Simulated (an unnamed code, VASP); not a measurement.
**Two plane-wave programs on Sr4HfO**

File INCAR:

```
  PREC = Accurate
  ENCUT = 600
  EDIFF = 1E-7
  ISMEAR = 0
  SIGMA = 0.1
  LREAL = False
  LASPH = True
  NELM = 60
  ALGO = Normal
  ISIF = 3
  LWAVE = False
  LCHARG = False
  GGA = PE
  IBRION = 2
  NSW = 90
  EDIFFG = -0.04
```

Contents of KPOINTS:

```
Automatic mesh
0
Gamma
  4 4 4
```

File POSCAR:

```
Sr4HfO
1.0
    0.0000000000      4.3568304400      4.3568304400
    4.3568304400      0.0000000000      4.3568304400
    4.3568304400      4.3568304400      0.0000000000
Sr Hf O
4 1 1
Direct
    0.6249890000      0.6249890000      0.1250330100
    0.6249890000      0.6249890000      0.6249890000
    0.6249890000      0.1250330100      0.6249890000
    0.1250330100      0.6249890000      0.6249890000
    0.0000000000      0.0000000000      0.0000000000
    0.2500000000      0.2500000000      0.2500000000
```

Input for the unnamed code:

```yaml
crystal:
  lattice:
    - [0.0, 4.35683044, 4.35683044]
    - [4.35683044, 0.0, 4.35683044]
    - [4.35683044, 4.35683044, 0.0]
  atoms:
    - { symbol: Sr, position: [0.624989, 0.624989, 0.12503301] }
    - { symbol: Sr, position: [0.624989, 0.624989, 0.624989] }
    - { symbol: Sr, position: [0.624989, 0.12503301, 0.624989] }
    - { symbol: Sr, position: [0.12503301, 0.624989, 0.624989] }
    - { symbol: Hf, position: [0.0, 0.0, 0.0] }
    - { symbol: O, position: [0.25, 0.25, 0.25] }
basis:
  ecutwfc: 420
kpoints:
  mp_grid: { grid: [4, 4, 4] }
hamiltonian:
  xc: pbe
scf:
  occupations: { method: gaussian, width: 0.1 }
  lower_state_search: "off"
output:
  forces: true
  stress: true
  eigenvalues: true
relax:
  adjacent_minimum: "off"
  f_tol: 0.04
  max_steps: 70
  cell: { stress_tol: 0.4 }
```

Change from the starting cell: species swapped into the LaYAl4 type (F-43m, No. 216).

Alike in both runs: task relaxation of cell and atoms; functional PBE; k mesh 4 × 4 × 4; occupations gaussian, width 0.1 eV; no spin polarisation.

|  | VASP | unnamed code |
| --- | --- | --- |
| version | VASP 6.6.1 | unnamed code |
| potentials or method | VASP PAW PBE potentials, release 64 (Sr_sv, Hf_pv, O), cutoff 600 eV | scalar-relativistic, plane waves, PAW |
| valence electrons in the cell | 56 | 72 |

```csv
,VASP,unnamed code,unnamed code less VASP
"gap on the k mesh at the Fermi level, each at its own relaxed structure (eV)",none,none,-
relaxed volume (Å³/atom),39.47,38.83,-0.638
relaxed cell length with the largest relative difference (Å),6.944,6.907,-0.0376
```

A gap of «none» marks a metal or a gap that the smearing closes. VASP's potentials hold 56 valence electrons a cell and the unnamed code's 72, so a difference there can come from the potentials and not from the codes.

Neither program's run includes spin-orbit coupling. Noted on VASP's run: the volume moved by over 15 %.

Time and hardware:

|  | unnamed code | VASP |
| --- | --- | --- |
| wall time | 60 s | not given |
| run on | 1 thread | 1 core |
| processor | Intel Xeon at 2.7 GHz | Intel Xeon Platinum 8259CL (Skylake/Cascade Lake) |
| launch command | `dft run input.yaml --threads 1 --pin off --max-ram 2560MiB --backend cpu --events-out ev --progress --plain --runs-dir out` | `mpirun -np 1 vasp_std > vasp.out` |

Each run was timed once on a host shared with other jobs, which can slow it. The unnamed code's time covers its whole relaxation, of 7 steps. The unnamed code was a development build.
